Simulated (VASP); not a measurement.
# AcSe in VASP: notebook, part 3 of 3

VASP 6.6.1.

### Step 4. Single point, r2SCAN

This run uses another cell than the first one, of 29.08 Å³/atom.

Input file POSCAR:

```
AcSe
1.0
    3.9259278921      0.0000000000      0.0000000000
    0.0000000000      3.8489489138      0.0000000000
    0.0000000000      0.0000000000      3.8489489138
Ac Se
1 1
Direct
    0.0000000000      0.0000000000      0.0000000000
    0.5000000000      0.5000000000      0.5000000000
```

Input file INCAR.step1:

```
ALGO = Normal ; EDIFF = 1E-4
ENCUT = 520 ; GGA = PE
ISMEAR = 0 ; LASPH = True
LCHARG = False ; LREAL = False
LWAVE = True ; NBANDS = 16
NELM = 100 ; PREC = Accurate
SIGMA = 0.05
```

Input file INCAR.step2:

```
ALGO = Normal ; EDIFF = 1E-6
ENCUT = 520 ; ISIF = 2
ISMEAR = 0 ; ISTART = 1
LASPH = True ; LCHARG = False
LMIXTAU = True ; LREAL = False
LWAVE = False ; METAGGA = R2SCAN
NBANDS = 16 ; NELM = 100
PREC = Accurate ; SIGMA = 0.05
```

Input file KPOINTS:

```
k-points
0
Gamma
  10 10 10
```

Potentials or basis: VASP PAW PBE potentials, release 64 (Ac, Se).

On the command line:

```console
> cat potpaw_PBE.64/Ac/POTCAR potpaw_PBE.64/Se/POTCAR > POTCAR
> cp INCAR.step1 INCAR
> mpirun -np 1 vasp_std > vasp.out
> cp INCAR.step2 INCAR
> mpirun -np 1 vasp_std > vasp.out
```

OUTCAR:

```text
EDIFF = 1E-6
   ENCUT = 520
   ISIF = 2
   ISMEAR = 0
   ISTART = 1
   LASPH = True
   LREAL = False
   METAGGA = R2SCAN
   NELM = 100
   PREC = Accurate

 ion  position               nearest neighbor table
   1  0.000  0.000  0.000-
   2  0.500  0.500  0.500-

  LATTYP: Found a simple tetragonal cell.
 ALAT       =     3.8489489138
 C/A-ratio  =     1.0200000000

  Lattice vectors:

 A1 = (   0.0000000000,   3.8489489138,   0.0000000000)
 A2 = (   0.0000000000,   0.0000000000,   3.8489489138)
 A3 = (   3.9259278921,   0.0000000000,   0.0000000000)

Analysis of symmetry for initial positions (statically):
=====================================================================
 Subroutine PRICEL returns:
 Original cell was already a primitive cell.

 Routine SETGRP: Setting up the symmetry group for a
 simple tetragonal supercell.

 Subroutine GETGRP returns: Found 16 space group operations
 (whereof 16 operations were pure point group operations)
 out of a pool of 16 trial point group operations.

The static configuration has the point symmetry D_4h.

Analysis of symmetry for dynamics (positions and initial velocities):
=====================================================================
 Subroutine PRICEL returns:
 Original cell was already a primitive cell.

 Routine SETGRP: Setting up the symmetry group for a
 simple tetragonal supercell.

 Subroutine GETGRP returns: Found 16 space group operations
 (whereof 16 operations were pure point group operations)
 out of a pool of 16 trial point group operations.

The dynamic configuration has the point symmetry D_4h.

 Subroutine INISYM returns: Found 16 space group operations
 (whereof 16 operations are pure point group operations),
 and found     1 'primitive' translations

----------------------------------------------------------------------------------------

                                     Primitive cell

  volume of cell :      58.1603

  direct lattice vectors                    reciprocal lattice vectors
     3.925927892  0.000000000  0.000000000     0.254716854  0.000000000  0.000000000
     0.000000000  3.848948914  0.000000000     0.000000000  0.259811191  0.000000000
     0.000000000  0.000000000  3.848948914     0.000000000  0.000000000  0.259811191

  length of vectors
     3.925927892  3.848948914  3.848948914     0.254716854  0.259811191  0.259811191

  position of ions in fractional coordinates (direct lattice)
     0.000000000  0.000000000  0.000000000
     0.500000000  0.500000000  0.500000000

  ion indices of the primitive-cell ions
   primitive index   ion index
                 1           1
                 2           2

----------------------------------------------------------------------------------------

 KPOINTS: k-points

Automatic generation of k-mesh.
 Grid dimensions read from file:
 generate k-points for:   10   10   10

 Generating k-lattice:

  Cartesian coordinates                     Fractional coordinates (reciprocal lattice)
     0.025471685  0.000000000  0.000000000     0.100000000  0.000000000  0.000000000
     0.000000000  0.025981119  0.000000000     0.000000000  0.100000000  0.000000000
     0.000000000  0.000000000  0.025981119     0.000000000  0.000000000  0.100000000

  Length of vectors
     0.025471685  0.025981119  0.025981119

  Shift w.r.t. Gamma in fractional coordinates (k-lattice)
     0.000000000  0.000000000  0.000000000

 Subroutine IBZKPT returns following result:
 ===========================================

 Found    126 irreducible k-points:

 Following reciprocal coordinates:
            Coordinates               Weight
  0.000000  0.000000  0.000000      1.000000
  0.100000  0.000000  0.000000      2.000000
  0.200000  0.000000  0.000000      2.000000
  0.300000  0.000000  0.000000      2.000000
  0.400000  0.000000  0.000000      2.000000
  0.500000  0.000000  0.000000      1.000000
[... 16 lines left out ...]
  0.400000  0.300000  0.000000      8.000000
  0.500000  0.300000  0.000000      4.000000
 [... further k-points ...]
   k-points           NKPTS =    126   k-points in BZ     NKDIM =    126   number of bands    NBANDS=     16
   number of dos      NEDOS =    301   number of ions     NIONS =      2
   total plane-waves  NPLWV =  27000
   dimension x,y,z NGX =    30 NGY =   30 NGZ =   30
   dimension x,y,z NGXF=    60 NGYF=   60 NGZF=   60
   ions per type =               1   1
   NGX,Y,Z   is equivalent  to a cutoff of  12.70, 12.96, 12.96 a.u.
   NGXF,Y,Z  is equivalent  to a cutoff of  25.41, 25.92, 25.92 a.u.
 SYSTEM =  unknown system
   PREC   = accura    normal or accurate (medium, high low for compatibility)
   ISTART =      1    job   : 0-new  1-cont  2-samecut
   ICHARG =      0    charge: 1-file 2-atom 10-const
   ISPIN  =      1    spin polarized calculation?
   LNONCOLLINEAR =      F non collinear calculations
   LSORBIT =      F    spin-orbit coupling
   LASPH  =      T    aspherical Exc in radial PAW
   ENCUT  =  520.0 eV  38.22 Ry    6.18 a.u.   7.30  7.16  7.16*2*pi/ulx,y,z
   NELM   =    100;   NELMIN=  2; NELMDL=  0     # of ELM steps
   EDIFF  = 0.1E-05   stopping-criterion for ELM
   LREAL  =      F    real-space projection
   EDIFFG = 0.1E-04   stopping-criterion for IOM
   NSW    =      0    number of steps for IOM
   IBRION =     -1    ionic relax: 0-MD 1-quasi-New 2-CG
   NFREE  =      0    steps in history (QN), initial steepest desc. (CG)
   ISIF   =      2    stress and relaxation
   ISYM   =      2    0-nonsym 1-usesym 2-fastsym
   POTIM  = 0.5000    time-step for ionic-motion
   TEBEG  =    0.0;   TEEND  =   0.0 temperature during run
   PSTRESS=    0.0 pullay stress
   NELECT =      17.0000    total number of electrons
   NUPDOWN=      -1.0000    fix difference up-down
   EMIN   =  10.00;   EMAX   =-10.00  energy-range for DOS
[... 5 lines left out ...]
     AMIX     =   0.40;   BMIX     =  1.00
     AMIX_MAG =   1.60;   BMIX_MAG =  1.00
  volume/ion in A,a.u.               =      29.08       196.24
  Fermi-wavevector in a.u.,A,eV,Ry     =   1.086465  2.053120 16.060391  1.180405
  Thomas-Fermi vector in A             =   2.222602
   LORBIT       =      0    0 simple, 1 ext, 2 COOP (PROOUT), +10 PAW based schemes
   METAGGA = R2SCAN    functional components
   LHFCALC =     F    Hartree Fock is set to
   AEXX    =    0.0000 exact exchange contribution
   IVDW    =     0    specifies the selected vdW correction
   LEPSILON=     F    determine dielectric tensor
   LRPA    =     F    only Hartree local field effects (RPA)
 non-spin polarized calculation
 Gauss-broadening in eV      SIGMA  =   0.05
  energy-cutoff  :      520.00
  volume of cell :       58.16
 maximum number of plane-waves:      1592
 NGX is ok and might be reduce to    30
   NGX = 15   NGY = 15   NGZ = 15

 number of electron      17.0000001 magnetization

 Free energy of the ion-electron system (eV)
  ---------------------------------------------------
  ext. energy  EPLUGINS =         0.00000000
  ---------------------------------------------------
  free energy    TOTEN  =       -86.68222178 eV

  energy without entropy =      -86.67991140  energy(sigma->0) =      -86.68106659

 E-fermi :   7.7353     XC(G=0): -10.6710

 val. band max:        7.7353354548   @ k =   0.2000   0.3000   0.1000
 cond. band min:       7.7454972925   @ k =   0.3000   0.2000   0.1000
 fundamental gap:      0.0101618377
 Fermi energy:         7.7353475653

 k-point     1 :       0.0000    0.0000    0.0000
  band No.  band energies     occupation
      1     -29.4770      2.00000
      2      -8.5605      2.00000
      3      -8.4519      2.00000
      4      -8.4519      2.00000
      5      -7.1044      2.00000
      6       4.8454      2.00000
[... 8 lines left out ...]
     15      12.0881      0.00000
     16      12.0881      0.00000

 k-point     2 :       0.1000    0.0000    0.0000
  band No.  band energies     occupation
      1     -29.4728      2.00000
      2      -8.7692      2.00000
      3      -8.4412      2.00000
      4      -8.4412      2.00000
      5      -6.9064      2.00000
      6       4.2465      2.00000
[... 8 lines left out ...]
     15      12.3224      0.00000
     16      12.5603      0.00000
[... 387 lines left out ...]
      5      -6.2002      2.00000
      6       2.7116      2.00000
[... 8 lines left out ...]
     15      12.2027      0.00000
     16      12.6992      0.00000

 k-point    24 :       0.5000    0.3000    0.0000
  band No.  band energies     occupation
      1     -29.3977      2.00000
      2      -9.5601      2.00000
      3      -9.0533      2.00000
      4      -8.2722      2.00000
      5      -6.2294      2.00000
      6       2.7316      2.00000
[... 8 lines left out ...]
     15      12.1771      0.00000
     16      12.7363      0.00000

 [... further k-points ...]
[... 5 lines left out ...]
  --------------------------------------------------------------------------------------
  -------------------------------------------------------------------------------------
  Total       -0.6681294     -0.3493159     -0.3493159      0.0000000      0.0000000      0.0000000
  in kB      -18.4053712     -9.6228192     -9.6228192      0.0000000      0.0000000      0.0000000
  external PRESSURE =     -12.5503365 kB  Pullay stress =       0.0000000 kB

 VOLUME and BASIS-vectors are now :
 -----------------------------------------------------------------------------
  energy-cutoff  :      520.00
  volume of cell :       58.16
      direct lattice vectors                 reciprocal lattice vectors
     3.925927892  0.000000000  0.000000000     0.254716854  0.000000000  0.000000000
     0.000000000  3.848948914  0.000000000     0.000000000  0.259811191  0.000000000
     0.000000000  0.000000000  3.848948914     0.000000000  0.000000000  0.259811191

 POSITION                                       TOTAL-FORCE (eV/Angst)
 -----------------------------------------------------------------------------------
      0.00000      0.00000      0.00000         0.000000      0.000000      0.000000
      1.96296      1.92447      1.92447         0.000000      0.000000      0.000000
 -----------------------------------------------------------------------------------
    total drift:                                0.000000     -0.000000     -0.000000

  FREE ENERGIE OF THE ION-ELECTRON SYSTEM (eV)
  ---------------------------------------------------
  free  energy   TOTEN  =       -86.6822217773 eV

  energy  without entropy=      -86.6799114047  energy(sigma->0) =      -86.68106659
```

OSZICAR.step1:

```text
N       E                     dE             d eps       ncg     rms          rms(c)
DAV:   1     0.128214511410E+03    0.12821E+03   -0.63962E+03  4032   0.927E+02
DAV:   2     0.181924168951E+01   -0.12640E+03   -0.12093E+03  4256   0.221E+02
DAV:   3    -0.102638535554E+02   -0.12083E+02   -0.11702E+02  6392   0.717E+01
DAV:   4    -0.108949957544E+02   -0.63114E+00   -0.62944E+00  6560   0.158E+01
DAV:   5    -0.109075013757E+02   -0.12506E-01   -0.12501E-01  6144   0.163E+00    0.106E+01
DAV:   6    -0.108191819937E+02    0.88319E-01   -0.16814E-01  5400   0.213E+00    0.679E+00
DAV:   7    -0.108145114021E+02    0.46706E-02   -0.17162E-01  7216   0.228E+00    0.826E-01
DAV:   8    -0.108108200490E+02    0.36914E-02   -0.25616E-02  5376   0.865E-01    0.135E-01
DAV:   9    -0.108109612984E+02   -0.14125E-03   -0.22529E-03  5840   0.356E-01    0.683E-02
DAV:  10    -0.108109805793E+02   -0.19281E-04   -0.80618E-05  3984   0.679E-02
   1 F= -.10810981E+02 E0= -.10809896E+02  d E =-.216885E-02
```

Run time: 4.2 min. Hardware: 1 thread of AMD EPYC 9R45 (Zen 5), shared host; peak memory 0.26 GiB.

What came out:

- Free energy: -86.6822 eV
- Pressure: -1.3 GPa
- Band gap on the k mesh: zero (an odd number of electrons rules out a gap without spin polarisation)

Caveat: the PAW data sets were made with another functional, which shifts forces and pressure a little; spin-orbit coupling is left out, which moves the levels of the heavy elements; an odd number of electrons without spin polarisation forces a metal; a magnetic or distorted state may lie lower.

### Step 5. The runs side by side

| level | cell | k mesh | gap on the mesh (eV) | pressure (GPa) |
| --- | --- | --- | --- | --- |
| r2SCAN | a = 3.849 Å, 2 atoms | 10 × 10 × 10 | none | 0.0 |
| PBE | a = 3.867 Å, 2 atoms | 6 × 6 × 6 | none | -0.6 |
| r2SCAN | a = 3.926, b = 3.849, c = 3.849 Å, 2 atoms | 10 × 10 × 10 | none | -1.3 |

Alike in all rows: task single point; potentials or basis VASP PAW PBE potentials, release 64 (Ac, Se); no spin polarisation; cutoff (eV) 520; smearing gaussian 0.05 eV.

Caveats: spin-orbit coupling is left out, which moves the levels of the heavy elements; an odd number of electrons without spin polarisation forces a metal; a magnetic or distorted state may lie lower; the PAW data sets were made with another functional, which shifts forces and pressure a little (at least some runs).

Absolute energies hang on the potentials; compare differences alone.

The gap in the log of VASP goes by the Fermi energy; the results here count the filled bands.